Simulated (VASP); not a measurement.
KF, 2 atoms in the cell. The structure is cubic, space group Fm-3m (No. 225). The conventional cell has a = 4.378 Å, b = 4.378 Å, c = 4.378 Å, α = 90.00°, β = 90.00°, γ = 90.00°. Within 2.9 Å of K (site symmetry m-3m) lie 6 F at 2.19 Å. Within 2.9 Å of F (site symmetry m-3m) lie 6 K at 2.19 Å. 

```yaml
Program: VASP 6.6.1
Task: single point
Functional: PBE
Potentials_or_basis: VASP PAW PBE potentials, release 64 (K_sv, F)
Cutoff: 600 eV
k_mesh: 9 × 9 × 9
Occupations: tetrahedron
Spin: no spin polarisation
Dipole_correction: no
Further_INCAR_settings: ALGO = Normal; EDIFF = 1e-06; NBANDS = 15
```

Potentials or basis: VASP PAW PBE potentials, release 64 (K_sv, F).

Run with:

```bash
$ cat potpaw_PBE.64/K_sv/POTCAR potpaw_PBE.64/F/POTCAR > POTCAR
$ mpirun -np 1 vasp_std > vasp.out
```

Hardware: 1 thread of Intel(R) Xeon(R) Processor (Emerald Rapids), on a shared host.

Question: How long does it take, and how much memory?

Answer: It took 15 s on 1 thread of Intel(R) Xeon(R) Processor (Emerald Rapids), with other jobs on the host, peak memory 0.16 GiB. Counts: scf iterations 12, k points 35.
